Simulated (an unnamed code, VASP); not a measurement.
**CuAuS3: VASP beside the unnamed code**

```xyz
5
Lattice="4.7511 0.0000 0.0000 0.0000 4.7511 0.0000 0.0000 0.0000 4.9091" Properties=species:S:1:pos:R:3 pbc="T T T"
Cu    0.0000    0.0000    1.4091
S     2.3755    2.3755    4.8846
S     0.0000    2.3755    1.6327
S     2.3755    0.0000    1.6327
Au    2.3755    2.3755    2.5172
```

Alike in both runs: task relaxation of cell and atoms; functional PBE; k mesh 8 × 8 × 8; occupations gaussian, width 0.1 eV; no spin polarisation.

```csv
,VASP,unnamed code
version,VASP 6.6.1,unnamed code
potentials or method,"VASP PAW PBE potentials, release 64 (Cu, S, Au)","scalar-relativistic, plane waves, PAW"
plane-wave cutoff (eV),600,420
valence electrons in the cell,40,56
```

```csv
,VASP,unnamed code,unnamed code less VASP
"gap on the k mesh at the Fermi level, each at its own relaxed structure (eV)",none,none,-
relaxed volume (Å³/atom),21.56,21.57,+0.003
relaxed length of the cell vector where the two differ most in proportion (Å),4.830,4.834,+0.0040
```

A gap of «none» marks a metal or a gap that the smearing closes. VASP's potentials hold 40 valence electrons a cell and the unnamed code's 56, so a difference there can come from the potentials and not from the codes.

Spin-orbit coupling is off throughout.

Time and hardware:

|  | VASP | unnamed code |
| --- | --- | --- |
| wall time | not given | 7.5 min |
| run on | 1 core | 1 thread |
| processor | Intel Xeon 6975P-C (Granite Rapids) | Arm Neoverse V1 |
| launch command | `mpirun -np 1 vasp_std > vasp.out` | `dft run input.yaml --threads 1 --pin off --max-ram 2560MiB --backend cpu --events-out ev --progress --plain --runs-dir out` |

Each run was timed once on a shared host, so it is rough. The unnamed code's time covers its whole relaxation, of 14 steps. The unnamed code was a development build. These times show the scale of the cost.
